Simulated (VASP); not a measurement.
# LiF (Fm-3m) in VASP: notebook

Runs on LiF. Level: LDA. Tasks: elastic constants.

Everything below comes from runs of VASP 6.6.1. Logs are shortened: lines on timing, memory, paths and dates and some standing lists are left out, and cuts for length are marked.

## (1) The cell of the first run

The structure is cubic, space group Fm-3m (No. 225). The conventional cell has a = 3.636 Å, b = 3.636 Å, c = 3.636 Å, α = 90.00°, β = 90.00°, γ = 90.00°. Li (site symmetry m-3m) has 6 F at 1.82 Å within 2.4 Å. Within 2.4 Å of F (site symmetry m-3m) lie 6 Li at 1.82 Å.

## (2) Elastic constants, LDA

The input, INCAR:

```
SYSTEM = LiF
PREC = Accurate
ENCUT = 600
EDIFF = 1E-8
ISMEAR = 0
SIGMA = 0.01
LREAL = .False.
LASPH = .True.
NELM = 80
ALGO = Normal
ISIF = 3
LWAVE = .False.
LCHARG = .False.
NBANDS = 12
IBRION = 6
NFREE = 2
POTIM = 0.015
NSW = 1
```

The input, KPOINTS:

```
regular mesh
0
Gamma
  10 10 10
  0 0 0
```

The input, POSCAR:

```
LiF
1.0
    0.0000000000      1.8180241939      1.8180241939
    1.8180241939      0.0000000000      1.8180241939
    1.8180241939      1.8180241939      0.0000000000
Li F
1 1
Direct
    0.0000000000      0.0000000000      0.0000000000
    0.5000000000      0.5000000000      0.5000000000
```

Potentials or basis: VASP PAW LDA potentials, release 64 (Li_sv, F).

Command:

```bash
cat potpaw_LDA.64/Li_sv/POTCAR potpaw_LDA.64/F/POTCAR > POTCAR
mpirun -np 1 vasp_std > vasp.out
```

OUTCAR:

```text
SYSTEM = LiF
   PREC = Accurate
   ENCUT = 600
   EDIFF = 1E-8
   ISMEAR = 0
   LREAL = .False.
   LASPH = .True.
   NELM = 80
   ISIF = 3
   IBRION = 6
   NFREE = 2
   POTIM = 0.015
   NSW = 1

 ion  position               nearest neighbor table
   1  0.000  0.000  0.000-   2 1.82   2 1.82   2 1.82   2 1.82   2 1.82   2 1.82
   2  0.500  0.500  0.500-   1 1.82   1 1.82   1 1.82   1 1.82   1 1.82   1 1.82

  LATTYP: Found a face centered cubic cell.
 ALAT       =     3.6360483878

  Lattice vectors:

 A1 = (   0.0000000000,   1.8180241939,   1.8180241939)
 A2 = (   1.8180241939,   0.0000000000,   1.8180241939)
 A3 = (   1.8180241939,   1.8180241939,   0.0000000000)

Analysis of symmetry for initial positions (statically):
=====================================================================
 Subroutine PRICEL returns:
 Original cell was already a primitive cell.

 Routine SETGRP: Setting up the symmetry group for a
 face centered cubic supercell.

 Subroutine GETGRP returns: Found 48 space group operations
 (whereof 48 operations were pure point group operations)
 out of a pool of 48 trial point group operations.

The static configuration has the point symmetry O_h .

Analysis of symmetry for dynamics (positions and initial velocities):
=====================================================================
 Subroutine PRICEL returns:
 Original cell was already a primitive cell.

 Routine SETGRP: Setting up the symmetry group for a
 face centered cubic supercell.

 Subroutine GETGRP returns: Found 48 space group operations
 (whereof 48 operations were pure point group operations)
 out of a pool of 48 trial point group operations.

The dynamic configuration has the point symmetry O_h .

 Subroutine INISYM returns: Found 48 space group operations
 (whereof 48 operations are pure point group operations),
 and found     1 'primitive' translations

----------------------------------------------------------------------------------------

                                     Primitive cell

  volume of cell :      12.0179

  direct lattice vectors                    reciprocal lattice vectors
     0.000000000  1.818024194  1.818024194    -0.275023843  0.275023843  0.275023843
     1.818024194  0.000000000  1.818024194     0.275023843 -0.275023843  0.275023843
     1.818024194  1.818024194  0.000000000     0.275023843  0.275023843 -0.275023843

  length of vectors
     2.571074472  2.571074472  2.571074472     0.476355269  0.476355269  0.476355269

  position of ions in fractional coordinates (direct lattice)
     0.000000000  0.000000000  0.000000000
     0.500000000  0.500000000  0.500000000

  ion indices of the primitive-cell ions
   primitive index   ion index
                 1           1
                 2           2

----------------------------------------------------------------------------------------

 KPOINTS: regular mesh

Automatic generation of k-mesh.
 Grid dimensions read from file:
 generate k-points for:   10   10   10

 Generating k-lattice:

  Cartesian coordinates                     Fractional coordinates (reciprocal lattice)
    -0.027502384  0.027502384  0.027502384     0.100000000  0.000000000  0.000000000
     0.027502384 -0.027502384  0.027502384     0.000000000  0.100000000  0.000000000
     0.027502384  0.027502384 -0.027502384     0.000000000  0.000000000  0.100000000

  Length of vectors
[... 108 lines left out ...]

  FORCE on cell =-STRESS in cart. coord.  units (eV):
  Direction    XX          YY          ZZ          XY          YZ          ZX
  --------------------------------------------------------------------------------------
  -------------------------------------------------------------------------------------
  Total        2.1967500      2.1967500      2.1967500      0.0000000      0.0000000     -0.0000000
  in kB      292.8614765    292.8614765    292.8614765      0.0000000      0.0000000     -0.0000000
  external PRESSURE =     292.8614765 kB  Pullay stress =       0.0000000 kB
[... 89 lines left out ...]
  FREE ENERGIE OF THE ION-ELECTRON SYSTEM (eV)
  ---------------------------------------------------
  free  energy   TOTEN  =       -10.2345679098 eV

  energy  without entropy=      -10.2345679098  energy(sigma->0) =      -10.23456791

[... ionic steps 4 to 14 ...]

--------------------------------------- Ionic step       15  -------------------------------------------

 number of electron      10.0000002 magnetization

------------------------ aborting loop because EDIFF is reached ----------------------------------------
[... 67 lines left out ...]
--------------------------------------- Ionic step       17  -------------------------------------------

 number of electron      10.0000002 magnetization

 Free energy of the ion-electron system (eV)
  ---------------------------------------------------
  ext. energy  EPLUGINS =         0.00000000
  ---------------------------------------------------
  free energy    TOTEN  =       -10.27047448 eV

  energy without entropy =      -10.27047448  energy(sigma->0) =      -10.27047448

 E-fermi :   1.2858     XC(G=0): -12.2847

 val. band max:        1.0243536445   @ k =   0.0000   0.0000   0.0000
 cond. band min:      13.1290287377   @ k =   0.5000   0.0000   0.0000
 fundamental gap:     12.1046750933
 Fermi energy:         1.2858251860

 k-point     1 :       0.0000    0.0000    0.0000
  band No.  band energies     occupation
      1     -38.4488      2.00000
      2     -19.5215      2.00000
      3       1.0237      2.00000
      4       1.0244      2.00000
      5       1.0244      2.00000
      6      13.2312      0.00000
      7      28.0097      0.00000
      8      28.0097      0.00000
      9      28.0372      0.00000
     10      28.6675      0.00000
     11      28.6920      0.00000
     12      28.6920      0.00000
[... 331 lines left out ...]
 k-point    24 :       0.4000    0.3000    0.0000
  band No.  band energies     occupation
      1     -38.2013      2.00000
      2     -18.6264      2.00000
      3      -2.5022      2.00000
      4      -0.3863      2.00000
      5      -0.2098      2.00000
      6      16.9521      0.00000
      7      19.2143      0.00000
      8      22.7085      0.00000
      9      24.2852      0.00000
     10      25.4974      0.00000
     11      41.3435      0.00000
     12      42.2757      0.00000

 [... further k-points ...]
[... 5 lines left out ...]
  --------------------------------------------------------------------------------------
  -------------------------------------------------------------------------------------
  Total        2.2044985      2.1958249      2.1958249      0.0000000     -0.0000000      0.0000000
  in kB      293.8944692    292.7381475    292.7381475      0.0000000     -0.0000000      0.0000000
  external PRESSURE =     293.1235880 kB  Pullay stress =       0.0000000 kB
[... 17 lines left out ...]
  FREE ENERGIE OF THE ION-ELECTRON SYSTEM (eV)
  ---------------------------------------------------
  free  energy   TOTEN  =       -10.2704744756 eV

  energy  without entropy=      -10.2704744756  energy(sigma->0) =      -10.27047448

 INTERNAL STRAIN TENSORS FROM STRAINED CELLS
 ============================================

 INTERNAL STRAIN TENSOR FOR ION    1 for displacements in x,y,z  (eV/Angst):
          X           Y           Z          XY          YZ          ZX
  --------------------------------------------------------------------------------
  x     0.00000    -0.00000     0.00000     0.00000     0.00000    -0.00000
  y    -0.00000    -0.00000     0.00000     0.00000     0.00000    -0.00000
  z     0.00000     0.00000     0.00000    -0.00000     0.00000     0.00000

 INTERNAL STRAIN TENSORS FROM DISPLACED ATOMS
 ============================================

 INTERNAL STRAIN TENSOR FOR ION    1 for displacements in x,y,z  (eV/Angst):
          X           Y           Z          XY          YZ          ZX
  --------------------------------------------------------------------------------
  x     0.00000     0.00000     0.00000     0.00000     0.00000     0.00000
  y     0.00000     0.00000     0.00000     0.00000     0.00000     0.00000
  z     0.00000     0.00000     0.00000     0.00000     0.00000     0.00000

 INTERNAL STRAIN TENSOR FOR ION    2 for displacements in x,y,z  (eV/Angst):
          X           Y           Z          XY          YZ          ZX
  --------------------------------------------------------------------------------
  x     0.00000     0.00000     0.00000     0.00000     0.00000     0.00000
  y     0.00000     0.00000     0.00000     0.00000     0.00000     0.00000
  z     0.00000     0.00000     0.00000     0.00000     0.00000     0.00000

 Eigenvectors and eigenvalues of the dynamical matrix
 ----------------------------------------------------

   1 f  =   16.330721 THz   102.608945 2PiTHz  544.734209 cm-1    67.538404 meV
             X         Y         Z           dx          dy          dz
      0.000000  0.000000  0.000000    -0.000000    0.000000   -0.854687
      1.818024  1.818024  1.818024     0.000000   -0.000000    0.519144
[... 21 lines left out ...]
   6 f/i=    0.000405 THz     0.002547 2PiTHz    0.013522 cm-1     0.001676 meV
             X         Y         Z           dx          dy          dz
      0.000000  0.000000  0.000000     0.310883   -0.411470    0.059615
      1.818024  1.818024  1.818024     0.511819   -0.677420    0.098147

--------------------------------------------------------------------------------------------------------

 ELASTIC MODULI CONTR FROM IONIC RELAXATION (kBar)
 Direction    XX          YY          ZZ          XY          YZ          ZX
 --------------------------------------------------------------------------------
 XX           0.0000      0.0000      0.0000      0.0000      0.0000      0.0000
 YY           0.0000      0.0000      0.0000      0.0000      0.0000      0.0000
 ZZ           0.0000      0.0000      0.0000      0.0000      0.0000      0.0000
 XY           0.0000      0.0000      0.0000      0.0000      0.0000      0.0000
 YZ           0.0000      0.0000      0.0000      0.0000      0.0000      0.0000
 ZX           0.0000      0.0000      0.0000      0.0000      0.0000      0.0000
 --------------------------------------------------------------------------------

 TOTAL ELASTIC MODULI (kBar)
 Direction    XX          YY          ZZ          XY          YZ          ZX
 --------------------------------------------------------------------------------
 XX        3750.5178    656.8804    656.8804      0.0000      0.0000     -0.0000
 YY         656.8804   3750.5178    656.8804      0.0000      0.0000     -0.0000
 ZZ         656.8804    656.8804   3750.5178      0.0000      0.0000      0.0000
 XY           0.0000      0.0000      0.0000    928.9170     -0.0000      0.0000
 YZ           0.0000      0.0000      0.0000     -0.0000    928.9170      0.0000
 ZX          -0.0000     -0.0000      0.0000      0.0000      0.0000    928.9170
 --------------------------------------------------------------------------------
```

It took 100 s on 1 thread of Intel Xeon 6975P-C (Granite Rapids), shared host; peak memory 0.2 GiB.

Results:

```
Elastic constants C11, C12, C44                         : 404, 95, 93 GPa
Voigt bulk modulus                                      : 198 GPa
Highest phonon frequency at Γ, LO-TO splitting left out : 545 cm⁻¹
```

Phonon frequencies in cm⁻¹ (negative: imaginary):
```
              q point        frequencies
(0.000, 0.000, 0.000)  0 0 0 545 545 545
```

Elastic tensor in Voigt notation (GPa, in the Cartesian axes of the cell as first typed):
```
404  95  95   0   0   0
 95 404  95   0   0   0
 95  95 404   0   0   0
  0   0   0  93   0   0
  0   0   0   0  93   0
  0   0   0   0   0  93
```

Clamped-ion elastic tensor (GPa):
```
404  95  95   0   0   0
 95 404  95   0   0   0
 95  95 404   0   0   0
  0   0   0  93   0   0
  0   0   0   0  93   0
  0   0   0   0   0  93
```

On the elastic constants: the cell is under a pressure of 29.3 GPa, the mean of the first three numbers on OUTCAR's first "in kB" line. VASP's IBRION = 6 tables leave the pressure out of the nine constants of the upper-left block (C11, C12, …, C33). This is a convention, and it matters only for a stressed cell: the moduli and the test of stability need the slopes of stress against strain, which include it. So 29.3 GPa was added to those nine, and the others, such as C44, are unchanged. That makes C11 404 GPa in place of 375, and the Voigt bulk modulus 198 GPa in place of 169. The table in the OUTCAR excerpt is as VASP printed it.

Caveat: the cell is under stress, which shifts elastic constants; the cutoff is under 1.25 times the usual one of these potentials, so pressure, stress and relaxed cells hold a basis-set (Pulay) error.

## (3) Elastic constants, LDA

This run uses another cell than the first one, of 7.47 Å³/atom, 1.242 times its volume.

The input, INCAR:

```
PREC = Accurate
ENCUT = 600
EDIFF = 1E-8
ISMEAR = 0
SIGMA = 0.01
LREAL = F
LASPH = T
NELM = 80
ALGO = Normal
ISIF = 3
LWAVE = F
LCHARG = F
NBANDS = 12
IBRION = 6
NFREE = 2
POTIM = 0.015
NSW = 1
```

The input, KPOINTS:

```
Automatic mesh
0
Gamma
  10 10 10
```

The input, POSCAR:

```
LiF
1.0
    0.0000000000      1.9544663810      1.9544663810
    1.9544663810      0.0000000000      1.9544663810
    1.9544663810      1.9544663810      0.0000000000
Li F
1 1
Direct
    0.0000000000      0.0000000000      0.0000000000
    0.5000000000      0.5000000000      0.5000000000
```

Potentials or basis: VASP PAW LDA potentials, release 64 (Li_sv, F).

Command:

```bash
cat potpaw_LDA.64/Li_sv/POTCAR potpaw_LDA.64/F/POTCAR > POTCAR
mpirun -np 1 vasp_std > vasp.out
```

Run time: 1.8 min. Hardware: 1 thread of Intel Xeon 6975P-C (Granite Rapids), shared host; peak memory 0.21 GiB.

The run converged. Its results:

| Quantity | Value |
| --- | --- |
| Elastic constants C11, C12, C44 | 155, 48, 68 GPa |
| Voigt bulk modulus | 84 GPa |
| Highest phonon frequency at Γ, LO-TO splitting left out | 344 cm⁻¹ |

Phonon frequencies in cm⁻¹ (negative: imaginary):
| q point | frequencies |
| --- | --- |
| (0.000, 0.000, 0.000) | 0 0 0 344 344 344 |

Elastic tensor in Voigt notation (GPa, in the Cartesian axes of the cell as first typed):
```
155  48  48   0   0   0
 48 155  48   0   0   0
 48  48 155   0   0   0
  0   0   0  68   0   0
  0   0   0   0  68   0
  0   0   0   0   0  68
```

Clamped-ion elastic tensor (GPa):
```
155  48  48   0   0   0
 48 155  48   0   0   0
 48  48 155   0   0   0
  0   0   0  68   0   0
  0   0   0   0  68   0
  0   0   0   0   0  68
```

On the elastic constants: here the cell is under a tension of 0.60 GPa (a pressure of −0.60 GPa), so 0.60 GPa was taken from the nine constants of the upper-left block (C11, C12, …, C33). That makes C11 155 GPa in place of 156.

Caveat: the cutoff is under 1.25 times the usual one of these potentials, so pressure, stress and relaxed cells hold a basis-set (Pulay) error.

## (4) Elastic constants, LDA

This run uses another cell than the first one, of 7.47 Å³/atom, 1.242 times its volume.

The input, INCAR:

```
SYSTEM = LiF
PREC     = Accurate       ! precision mode
ENCUT    = 600            ! plane-wave cutoff, eV
EDIFF    = 1E-8           ! SCF threshold, eV
ISMEAR   = 0              ! smearing method
SIGMA    = 0.01           ! smearing width, eV
LREAL    = .False.        ! projectors in reciprocal space
LASPH    = .True.         ! aspherical terms in the spheres
NELM     = 100            ! most SCF steps
ALGO     = Normal         ! electronic algorithm
ISIF     = 3              ! what is computed and relaxed
LWAVE    = .False.        ! write WAVECAR
LCHARG   = .False.        ! write CHGCAR
GGA      = CA             ! functional
NBANDS   = 12             ! bands
IBRION   = 6              ! ionic algorithm
NFREE    = 2            
POTIM    = 0.015          ! step
NSW      = 1              ! ionic steps
```

The input, KPOINTS:

```
Automatic mesh
0
Gamma
  10 10 10
  0 0 0
```

POSCAR is that of step 3.

Command:

```bash
cat potpaw_LDA.64/Li_sv/POTCAR potpaw_LDA.64/F/POTCAR > POTCAR
mpirun -np 1 vasp_std > vasp.out
```

Wall time 1.7 min (1 thread of Intel Xeon 6975P-C (Granite Rapids), shared host); peak memory 0.21 GiB.

Results (log left out):

```
Elastic constants C11, C12, C44                         : 155, 48, 68 GPa
Voigt bulk modulus                                      : 84 GPa
Highest phonon frequency at Γ, LO-TO splitting left out : 344 cm⁻¹
```

Phonon frequencies in cm⁻¹ (negative: imaginary):
```tsv
q point	frequencies
(0.000, 0.000, 0.000)	0 0 0 344 344 344
```

Elastic tensor in Voigt notation (GPa, in the Cartesian axes of the cell as first typed):
```
155  48  48   0   0   0
 48 155  48   0   0   0
 48  48 155   0   0   0
  0   0   0  68   0   0
  0   0   0   0  68   0
  0   0   0   0   0  68
```

Clamped-ion elastic tensor (GPa):
```
155  48  48   0   0   0
 48 155  48   0   0   0
 48  48 155   0   0   0
  0   0   0  68   0   0
  0   0   0   0  68   0
  0   0   0   0   0  68
```

On the elastic constants: here the cell is under a tension of 0.60 GPa (a pressure of −0.60 GPa), so 0.60 GPa was taken from the nine constants of the upper-left block (C11, C12, …, C33). That makes C11 155 GPa in place of 156.

Caveat: the cutoff is under 1.25 times the usual one of these potentials, so pressure, stress and relaxed cells hold a basis-set (Pulay) error.
